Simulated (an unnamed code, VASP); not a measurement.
## Sc in VASP and in the unnamed code

```
Sc
1.0
     0.00000    2.23644    2.27050
     2.23644    0.00000    2.27050
     2.23644    2.23644    0.00000
Sc
1
Cartesian
  0.0000 0.0000 0.0000
```

Change from the starting cell: strain -0.015 along x and y, +0.000 along z, atoms carried along.

Alike in both runs: task single point; functional PBEsol; k mesh 18 × 18 × 18; occupations gaussian, width 0.15 eV; no spin polarisation.

```csv
,VASP,unnamed code
version,VASP 6.6.1,unnamed code
potentials or method,"VASP PAW PBE potentials, release 64 (Sc_sv)","scalar-relativistic, plane waves, PAW"
plane-wave cutoff (eV),520,420
valence electrons in the cell,11,11
```

```csv
,VASP,unnamed code,unnamed code less VASP
gap on the k mesh at the Fermi level (eV),none,none,-
pressure (GPa),2.2,2.2,-0.01
"traceless stress, the component that is largest in VASP (GPa)",-0.32,-0.32,+0.002
```

VASP's potentials were made for PBE, not for PBEsol. A gap of «none» marks a metal or a gap that the smearing closes.

How long it took:

|  | VASP | unnamed code |
| --- | --- | --- |
| wall time | not given | 5.1 s |
| run on | 1 core | 1 thread |
| processor | Intel Xeon 8259CL | Arm Neoverse V1 |
| launch command | `mpirun -np 1 vasp_std > vasp.out` | `dft run input.yaml --threads 1 --pin off --max-ram 2560MiB --backend cpu --events-out ev --progress --plain --runs-dir out` |

Each time is that of a single run on a host shared with other jobs, which can slow it. A time includes anything else that the run computed. The unnamed code was a development build.
